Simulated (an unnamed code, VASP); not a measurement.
TiO: VASP beside the unnamed code

INCAR

```
ALGO = Normal
EDIFF = 1E-7
ENCUT = 520
GGA = PS
ISIF = 2
ISMEAR = 0
LASPH = T
LCHARG = F
LREAL = F
LWAVE = F
NBANDS = 36
NELM = 60
PREC = Accurate
SIGMA = 0.15
```

File KPOINTS:

```
k-points
0
Gamma
  12 12 12
```

The input POSCAR:

```
TiO
1.0
    4.0335084229      0.0302513132      0.0000000000
    0.0302513132      4.0335084229      0.0000000000
    0.0000000000      0.0000000000      4.0335084229
Ti O
3 3
Direct
    0.5000000000      0.5000000000      0.0000000000
    0.0000000000      0.5000000000      0.5000000000
    0.5000000000      0.0000000000      0.5000000000
    0.0000000000      0.5000000000      0.0000000000
    0.5000000000      0.0000000000      0.0000000000
    0.0000000000      0.0000000000      0.5000000000
```

Input for the unnamed code:

```yaml
crystal:
  lattice:
    - [4.0335084229, 0.0302513132, 0.0]
    - [0.0302513132, 4.0335084229, 0.0]
    - [0.0, 0.0, 4.0335084229]
  atoms:
    - { symbol: Ti, position: [0.5, 0.5, 0.0] }
    - { symbol: Ti, position: [0.0, 0.5, 0.5] }
    - { symbol: Ti, position: [0.5, 0.0, 0.5] }
    - { symbol: O, position: [0.0, 0.5, 0.0] }
    - { symbol: O, position: [0.5, 0.0, 0.0] }
    - { symbol: O, position: [0.0, 0.0, 0.5] }
basis:
  ecutwfc: 420
kpoints:
  mp_grid: { grid: [12, 12, 12] }
hamiltonian:
  xc: pbesol
scf:
  occupations: { method: gaussian, width: 0.15 }
output:
  forces: true
  stress: true
  eigenvalues: true
```

Change from the starting cell: strain +0.0150 x Voigt [0, 0, 0, 0, 0, 1], atoms carried along.

Alike in both runs: task single point; functional PBEsol; k mesh 12 × 12 × 12; occupations gaussian, width 0.15 eV; no spin polarisation.

|  | VASP | unnamed code |
| --- | --- | --- |
| version | VASP 6.6.1 | unnamed code |
| potentials or method | VASP PAW PBE potentials, release 64 (Ti_sv, O) | scalar-relativistic, plane waves, PAW |
| plane-wave cutoff (eV) | 520 | 420 |
| valence electrons in the cell | 54 | 54 |

The unnamed code gave:

| Quantity | Value |
| --- | --- |
| gap on the k mesh at the Fermi level (eV) | none |
| pressure (GPa) | 0.0 |
| traceless stress, the component that is largest in VASP (GPa) | -0.79 |

**Question.** What did VASP give for the same quantities?

**Answer.** gap on the k mesh at the Fermi level (eV): none; pressure (GPa): 0.5; traceless stress, the component that is largest in VASP (GPa): -0.78.

VASP's potentials were made for PBE, not for PBEsol. A gap of «none» marks a metal or a gap that the smearing closes.

Run times:

- unnamed code: 56 s of wall time on 1 thread of an Intel Xeon at 2.5 GHz (Skylake/Cascade Lake), started by `dft run input.yaml --threads 1 --pin off --max-ram 2560MiB --backend cpu --events-out ev --progress --plain --runs-dir out`.

Each run was timed once on a shared host, so it is rough. A time includes anything else that the run computed. The unnamed code was a development build. These times show the scale of the cost.
